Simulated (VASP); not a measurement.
# SnTe (Fm-3m) in VASP: settings compared

The runs below take SnTe through single point, with PBE, HSE06.

All numbers are computed with VASP 6.6.1; they aren't measurements. Logs are shortened: lines on timing, memory, paths and dates and some standing lists are left out, and cuts for length are marked.

## (1) The cell of the first run

Symmetry: Fm-3m, No. 225, cubic system. Conventional cell: a = 6.379 Å, b = 6.379 Å, c = 6.379 Å, α = 90.00°, β = 90.00°, γ = 90.00°. Within 4.2 Å of Sn (site symmetry m-3m) lie 6 Te at 3.19 Å. Te (site symmetry m-3m) has 6 Sn at 3.19 Å within 4.2 Å.

## (2) Single point, PBE

Input file INCAR:

```
SYSTEM = SnTe
ALGO     = Normal         ! electronic algorithm
EDIFF    = 1E-6           ! SCF threshold, eV
ENCUT    = 500            ! plane-wave cutoff, eV
GGA      = PE             ! functional
GGA_COMPAT= .False.      
ISIF     = 2              ! what is computed and relaxed
ISMEAR   = -1             ! smearing method
LASPH    = .True.         ! aspherical terms in the spheres
LCHARG   = .False.        ! write CHGCAR
LREAL    = .False.        ! projectors in reciprocal space
LWAVE    = .False.        ! write WAVECAR
NBANDS   = 17             ! bands
NELM     = 120            ! most SCF steps
PREC     = Accurate       ! precision mode
SIGMA    = 0.02           ! smearing width, eV
```

Input file KPOINTS:

```
k-points
0
Gamma
  6 6 6
  0 0 0
```

Input file POSCAR:

```
SnTe
1.0
    0.0000000000      3.1893301411      3.1893301411
    3.1893301411      0.0000000000      3.1893301411
    3.1893301411      3.1893301411      0.0000000000
Sn Te
1 1
Direct
    0.0000000000      0.0000000000      0.0000000000
    0.5000000000      0.5000000000      0.5000000000
```

Potentials or basis: VASP PAW PBE potentials, release 64 (Sn_d, Te).

Command:

```sh
$ cat potpaw_PBE.64/Sn_d/POTCAR potpaw_PBE.64/Te/POTCAR > POTCAR
$ mpirun -np 1 vasp_std > vasp.out
```

OUTCAR:

```text
SYSTEM = SnTe
   EDIFF = 1E-6
   ENCUT = 500
   GGA = PE
   ISIF = 2
   ISMEAR = -1
   LASPH = .True.
   LREAL = .False.
   NELM = 120
   PREC = Accurate

 ion  position               nearest neighbor table
   1  0.000  0.000  0.000-   2 3.19   2 3.19   2 3.19   2 3.19   2 3.19   2 3.19
   2  0.500  0.500  0.500-   1 3.19   1 3.19   1 3.19   1 3.19   1 3.19   1 3.19

  LATTYP: Found a face centered cubic cell.
 ALAT       =     6.3786602822

  Lattice vectors:

 A1 = (   0.0000000000,   3.1893301411,   3.1893301411)
 A2 = (   3.1893301411,   0.0000000000,   3.1893301411)
 A3 = (   3.1893301411,   3.1893301411,   0.0000000000)

Analysis of symmetry for initial positions (statically):
=====================================================================
 Subroutine PRICEL returns:
 Original cell was already a primitive cell.

 Routine SETGRP: Setting up the symmetry group for a
 face centered cubic supercell.

 Subroutine GETGRP returns: Found 48 space group operations
 (whereof 48 operations were pure point group operations)
 out of a pool of 48 trial point group operations.

The static configuration has the point symmetry O_h .

Analysis of symmetry for dynamics (positions and initial velocities):
=====================================================================
 Subroutine PRICEL returns:
 Original cell was already a primitive cell.

 Routine SETGRP: Setting up the symmetry group for a
 face centered cubic supercell.

 Subroutine GETGRP returns: Found 48 space group operations
 (whereof 48 operations were pure point group operations)
 out of a pool of 48 trial point group operations.

The dynamic configuration has the point symmetry O_h .

 Subroutine INISYM returns: Found 48 space group operations
 (whereof 48 operations are pure point group operations),
 and found     1 'primitive' translations

----------------------------------------------------------------------------------------

                                     Primitive cell

  volume of cell :      64.8826

  direct lattice vectors                    reciprocal lattice vectors
     0.000000000  3.189330141  3.189330141    -0.156772732  0.156772732  0.156772732
     3.189330141  0.000000000  3.189330141     0.156772732 -0.156772732  0.156772732
     3.189330141  3.189330141  0.000000000     0.156772732  0.156772732 -0.156772732

  length of vectors
     4.510393940  4.510393940  4.510393940     0.271538337  0.271538337  0.271538337

  position of ions in fractional coordinates (direct lattice)
     0.000000000  0.000000000  0.000000000
     0.500000000  0.500000000  0.500000000

  ion indices of the primitive-cell ions
   primitive index   ion index
                 1           1
                 2           2

----------------------------------------------------------------------------------------

 KPOINTS: k-points

Automatic generation of k-mesh.
 Grid dimensions read from file:
 generate k-points for:    6    6    6

 Generating k-lattice:

  Cartesian coordinates                     Fractional coordinates (reciprocal lattice)
    -0.026128789  0.026128789  0.026128789     0.166666667  0.000000000  0.000000000
     0.026128789 -0.026128789  0.026128789     0.000000000  0.166666667  0.000000000
     0.026128789  0.026128789 -0.026128789     0.000000000  0.000000000  0.166666667

  Length of vectors
     0.045256390  0.045256390  0.045256390

  Shift w.r.t. Gamma in fractional coordinates (k-lattice)
     0.000000000  0.000000000  0.000000000

 Subroutine IBZKPT returns following result:
 ===========================================

 Found     16 irreducible k-points:

 Following reciprocal coordinates:
            Coordinates               Weight
  0.000000  0.000000  0.000000      1.000000
  0.166667  0.000000  0.000000      8.000000
  0.333333  0.000000  0.000000      8.000000
  0.500000  0.000000  0.000000      4.000000
  0.166667  0.166667  0.000000      6.000000
  0.333333  0.166667  0.000000     24.000000
[... 8 lines left out ...]
 -0.333333  0.333333  0.166667     24.000000
 -0.333333  0.500000  0.166667     12.000000
   k-points           NKPTS =     16   k-points in BZ     NKDIM =     16   number of bands    NBANDS=     17
   number of dos      NEDOS =    301   number of ions     NIONS =      2
   total plane-waves  NPLWV =  46656
   dimension x,y,z NGX =    36 NGY =   36 NGZ =   36
   dimension x,y,z NGXF=    72 NGYF=   72 NGZF=   72
   ions per type =               1   1
   NGX,Y,Z   is equivalent  to a cutoff of  13.27, 13.27, 13.27 a.u.
   NGXF,Y,Z  is equivalent  to a cutoff of  26.54, 26.54, 26.54 a.u.
 SYSTEM =  SnTe
   PREC   = accura    normal or accurate (medium, high low for compatibility)
   ISTART =      0    job   : 0-new  1-cont  2-samecut
   ICHARG =      2    charge: 1-file 2-atom 10-const
   ISPIN  =      1    spin polarized calculation?
   LNONCOLLINEAR =      F non collinear calculations
   LSORBIT =      F    spin-orbit coupling
   LASPH  =      T    aspherical Exc in radial PAW
   ENCUT  =  500.0 eV  36.75 Ry    6.06 a.u.   8.22  8.22  8.22*2*pi/ulx,y,z
   NELM   =    120;   NELMIN=  2; NELMDL= -5     # of ELM steps
   EDIFF  = 0.1E-05   stopping-criterion for ELM
   LREAL  =      F    real-space projection
   EDIFFG = 0.1E-04   stopping-criterion for IOM
   NSW    =      0    number of steps for IOM
   IBRION =     -1    ionic relax: 0-MD 1-quasi-New 2-CG
   NFREE  =      0    steps in history (QN), initial steepest desc. (CG)
   ISIF   =      2    stress and relaxation
   ISYM   =      2    0-nonsym 1-usesym 2-fastsym
   POTIM  = 0.5000    time-step for ionic-motion
   TEBEG  =    0.0;   TEEND  =   0.0 temperature during run
   PSTRESS=    0.0 pullay stress
   NELECT =      20.0000    total number of electrons
   NUPDOWN=      -1.0000    fix difference up-down
   EMIN   =  10.00;   EMAX   =-10.00  energy-range for DOS
   EFERMI =   0.00;   METHOD = LEGACY
   ISMEAR =    -1;   SIGMA  =   0.02  broadening in eV -4-tet -1-fermi 0-gaus
   EFERMI_NEDOS =   21; number of points for ismear=-14 and -15
   IALGO  =     38    algorithm
   IMIX   =      4    mixing-type and parameters
     AMIX     =   0.40;   BMIX     =  1.00
     AMIX_MAG =   1.60;   BMIX_MAG =  1.00
  volume/ion in A,a.u.               =      32.44       218.92
  Fermi-wavevector in a.u.,A,eV,Ry     =   1.105882  2.089813 16.639577  1.222974
  Thomas-Fermi vector in A             =   2.242375
   LORBIT       =      0    0 simple, 1 ext, 2 COOP (PROOUT), +10 PAW based schemes
   GGA     = PE    functional components
   LHFCALC =     F    Hartree Fock is set to
   AEXX    =    0.0000 exact exchange contribution
   IVDW    =     0    specifies the selected vdW correction
   LEPSILON=     F    determine dielectric tensor
   LRPA    =     F    only Hartree local field effects (RPA)
 non-spin polarized calculation
  energy-cutoff  :      500.00
  volume of cell :       64.88
 maximum number of plane-waves:      1676
 NGX is ok and might be reduce to    36

 number of electron      20.0000002 magnetization

 Free energy of the ion-electron system (eV)
  ---------------------------------------------------
  ext. energy  EPLUGINS =         0.00000000
  ---------------------------------------------------
  free energy    TOTEN  =        -7.56275445 eV

  energy without entropy =       -7.56173823  energy(sigma->0) =       -7.56224634

 E-fermi :   6.5359     XC(G=0):  -9.3345

 val. band max:        6.5310608973   @ k =   0.5000   0.0000   0.0000
 cond. band min:       6.5406947806   @ k =   0.5000   0.0000   0.0000
 fundamental gap:      0.0096338833
 Fermi energy:         6.5358778388

 k-point     1 :       0.0000    0.0000    0.0000
  band No.  band energies     occupation
      1     -15.3908      2.00000
      2     -15.3908      2.00000
      3     -15.3867      2.00000
      4     -15.3867      2.00000
      5     -15.3867      2.00000
      6      -6.0320      2.00000
[... 9 lines left out ...]
     16      11.3231      0.00000
     17      13.3376      0.00000

 k-point     2 :       0.1667    0.0000    0.0000
  band No.  band energies     occupation
      1     -15.3917      2.00000
      2     -15.3917      2.00000
      3     -15.3864      2.00000
      4     -15.3854      2.00000
      5     -15.3854      2.00000
      6      -5.8137      2.00000
[... 9 lines left out ...]
     16      11.8643      0.00000
     17      14.8319      0.00000

 k-point     3 :       0.3333    0.0000    0.0000
  band No.  band energies     occupation
      1     -15.3939      2.00000
      2     -15.3939      2.00000
      3     -15.3856      2.00000
      4     -15.3823      2.00000
      5     -15.3823      2.00000
      6      -5.2506      2.00000
[... 9 lines left out ...]
     16      13.3458      0.00000
     17      16.9792      0.00000

 k-point     4 :       0.5000    0.0000    0.0000
  band No.  band energies     occupation
      1     -15.3951      2.00000
      2     -15.3951      2.00000
      3     -15.3853      2.00000
      4     -15.3807      2.00000
      5     -15.3807      2.00000
      6      -4.8412      2.00000
[... 9 lines left out ...]
     16      15.3133      0.00000
     17      15.3133      0.00000
[... 183 lines left out ...]
      1     -15.3987      2.00000
      2     -15.3909      2.00000
      3     -15.3864      2.00000
      4     -15.3812      2.00000
      5     -15.3800      2.00000
      6      -4.8616      2.00000
[... 9 lines left out ...]
     16      14.8478      0.00000
     17      15.4410      0.00000

 k-point    15 :      -0.3333    0.3333    0.1667
  band No.  band energies     occupation
      1     -15.3990      2.00000
      2     -15.3917      2.00000
      3     -15.3839      2.00000
      4     -15.3831      2.00000
      5     -15.3788      2.00000
      6      -4.5863      2.00000
[... 9 lines left out ...]
     16      16.3100      0.00000
     17      16.4101      0.00000

 k-point    16 :      -0.3333    0.5000    0.1667
  band No.  band energies     occupation
      1     -15.4018      2.00000
      2     -15.3895      2.00000
      3     -15.3869      2.00000
      4     -15.3807      2.00000
      5     -15.3775      2.00000
      6      -4.5121      2.00000
[... 9 lines left out ...]
     16      16.4310      0.00000
     17      17.6517      0.00000

------------------------ aborting loop because EDIFF is reached ----------------------------------------

  FORCE on cell =-STRESS in cart. coord.  units (eV):
  Direction    XX          YY          ZZ          XY          YZ          ZX
  --------------------------------------------------------------------------------------
  -------------------------------------------------------------------------------------
  Total        0.2259011      0.2259011      0.2259011     -0.0000000      0.0000000      0.0000000
  in kB        5.5782824      5.5782824      5.5782824     -0.0000000      0.0000000      0.0000000
  external PRESSURE =       5.5782824 kB  Pullay stress =       0.0000000 kB

 VOLUME and BASIS-vectors are now :
 -----------------------------------------------------------------------------
  energy-cutoff  :      500.00
  volume of cell :       64.88
      direct lattice vectors                 reciprocal lattice vectors
     0.000000000  3.189330141  3.189330141    -0.156772732  0.156772732  0.156772732
     3.189330141  0.000000000  3.189330141     0.156772732 -0.156772732  0.156772732
     3.189330141  3.189330141  0.000000000     0.156772732  0.156772732 -0.156772732

 POSITION                                       TOTAL-FORCE (eV/Angst)
 -----------------------------------------------------------------------------------
      0.00000      0.00000      0.00000         0.000000      0.000000      0.000000
      3.18933      3.18933      3.18933         0.000000     -0.000000     -0.000000
 -----------------------------------------------------------------------------------
    total drift:                               -0.000000      0.000000      0.000000

  FREE ENERGIE OF THE ION-ELECTRON SYSTEM (eV)
  ---------------------------------------------------
  free  energy   TOTEN  =        -7.5627544542 eV

  energy  without entropy=       -7.5617382340  energy(sigma->0) =       -7.56224634
```

It took 24 s on 1 thread of Intel Xeon 8481C, shared host; peak memory 0.2 GiB.

What came out:

| Property | Result |
| --- | --- |
| Free energy | -7.5628 eV |
| Pressure | 0.6 GPa |
| Band gap on the k mesh | 0.01 eV |

Caveat: semilocal functionals underestimate gaps, and a narrow one can read as zero; spin-orbit coupling is left out, which moves the levels of the heavy elements.

## (3) Single point, HSE06

POSCAR is that of step 2.

Input file INCAR.step1:

```
SYSTEM = SnTe
PREC = Accurate ; ENCUT = 400
EDIFF = 1E-5 ; ISMEAR = -1
SIGMA = 0.02 ; LREAL = .False.
LASPH = .True. ; NELM = 120
ALGO = Normal ; ISIF = 2
LWAVE = .True. ; LCHARG = .False.
GGA = PE ; NBANDS = 17
GGA_COMPAT = .False.
```

Input file INCAR.step2:

```
SYSTEM = SnTe
PREC = Accurate ; ENCUT = 400
EDIFF = 1E-6 ; ISMEAR = -1
SIGMA = 0.02 ; LREAL = .False.
LASPH = .True. ; NELM = 120
ALGO = Normal ; ISIF = 2
LWAVE = .False. ; LCHARG = .False.
GGA = PE ; LHFCALC = .True.
HFSCREEN = 0.2079 ; PRECFOCK = Normal
ISTART = 1 ; NBANDS = 17
GGA_COMPAT = .False.
```

Input file KPOINTS:

```
Automatic mesh
0
Gamma
  4 4 4
  0 0 0
```

Potentials or basis: VASP PAW PBE potentials, release 64 (Sn_d, Te).

Command:

```sh
$ cat potpaw_PBE.64/Sn_d/POTCAR potpaw_PBE.64/Te/POTCAR > POTCAR
$ cp INCAR.step1 INCAR
$ mpirun -np 1 vasp_std > vasp.out
$ cp INCAR.step2 INCAR
$ mpirun -np 1 vasp_std > vasp.out
```

Wall time 9.6 min (1 thread of Intel Xeon 8481C, shared host); peak memory 0.28 GiB.

Results (log left out):

* Free energy: -9.0207 eV
* Pressure: -0.5 GPa
* Band gap on the k mesh: 0.21 eV

Levels at points of the mesh, in eV from the valence-band top:
```csv
k point,band 8,band 9,band 10,band 11,band 12,band 13
"(0.00, 0.00, 0.00)",-2.43,-2.43,-2.43,3.81,3.81,3.81
"(0.50, 0.00, 0.00)",-2.09,-2.09,0.00,0.21,0.62,0.62
"(0.50, 0.50, 0.00)",-6.08,-4.11,-4.11,2.56,5.42,5.42
```

Caveat: the k points lie up to 0.43 Å⁻¹ apart; the PAW data sets were made with another functional, which shifts forces and pressure a little; spin-orbit coupling is left out, which moves the levels of the heavy elements. A k mesh can miss the band edges.
